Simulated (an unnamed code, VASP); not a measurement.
## Two plane-wave programs on BN

The input INCAR:

```
PREC = Accurate ; ENCUT = 520
EDIFF = 1E-7 ; ISMEAR = 1
SIGMA = 0.05 ; LREAL = False
LASPH = True ; NELM = 80
ALGO = Normal ; ISIF = 2
LWAVE = False ; LCHARG = True
GGA = PE ; IVDW = 12
LELF = True ; LVHAR = True
NBANDS = 16
```

The input KPOINTS:

```
Automatic mesh
0
Gamma
  12 12 4
```

The input POSCAR:

```
BN
1.0
    2.4477203560      0.0000000000      0.0000000000
   -1.2238601780      2.1703573356      0.0000000000
    0.0000000000      0.0000000000      6.5923998870
B N
2 2
Direct
   -0.0345753637      0.0000000000      0.5000000000
    0.3679686461      0.6666666667      0.0000000000
    0.0344683995      0.0000000000      0.0000000000
    0.6321520011      0.3333333333      0.5000000000
```

Input for the unnamed code:

```yaml
crystal:
  lattice:
    - [2.447720356, 0.0, 0.0]
    - [-1.223860178, 2.1703573356, 0.0]
    - [0.0, 0.0, 6.592399887]
  atoms:
    - { symbol: B, position: [-0.0345753637, 0.0, 0.5] }
    - { symbol: B, position: [0.3679686461, 0.6666666667, 0.0] }
    - { symbol: "N", position: [0.0344683995, 0.0, 0.0] }
    - { symbol: "N", position: [0.6321520011, 0.3333333333, 0.5] }
basis:
  ecutwfc: 520.0
kpoints:
  mp_grid: { grid: [12, 12, 4] }
hamiltonian:
  xc: pbe
  dispersion: d3bj
scf:
  occupations: { method: methfessel_paxton, width: 0.05 }
output:
  forces: true
  stress: true
  eigenvalues: true
```

Change from the starting cell: mode 4 frozen in at -0.087 Å, normal strain along x -0.0233.

Alike in both runs: task single point; functional PBE; dispersion D3(BJ); k mesh 12 × 12 × 4; occupations methfessel-paxton of order 1, width 0.05 eV; no spin polarisation.

|  | VASP | unnamed code |
| --- | --- | --- |
| version | VASP 6.6.1 | unnamed code |
| potentials or method | VASP PAW PBE potentials, release 64 (B, N) | scalar-relativistic, plane waves, PAW |
| plane-wave cutoff (eV) | 520 | 520 |
| valence electrons in the cell | 16 | 16 |

```csv
,VASP,unnamed code,unnamed code less VASP
gap on the k mesh at the Fermi level (eV),4.22,4.22,+0.007
least direct gap on the mesh (eV),4.49,4.49,+0.002
pressure (GPa),9.2,9.1,-0.04
"traceless stress, the component that is largest in VASP (GPa)",14.10,13.97,-0.131
rms of the force components (eV/Å),0.197,0.197,-0.0002
```

Atom by atom the forces differ by 0.000 eV/Å (rms over components).

Run times:

- unnamed code: 11 s of wall time on 1 thread of an Arm Neoverse V1, started by `dft run input.yaml --threads 1 --pin off --max-ram 2048MiB --backend cpu --events-out ev --progress --plain --runs-dir out`.

Each run was timed once on a shared host, so it is rough. A time includes anything else that the run computed. The unnamed code was a development build. These times show the scale of the cost.
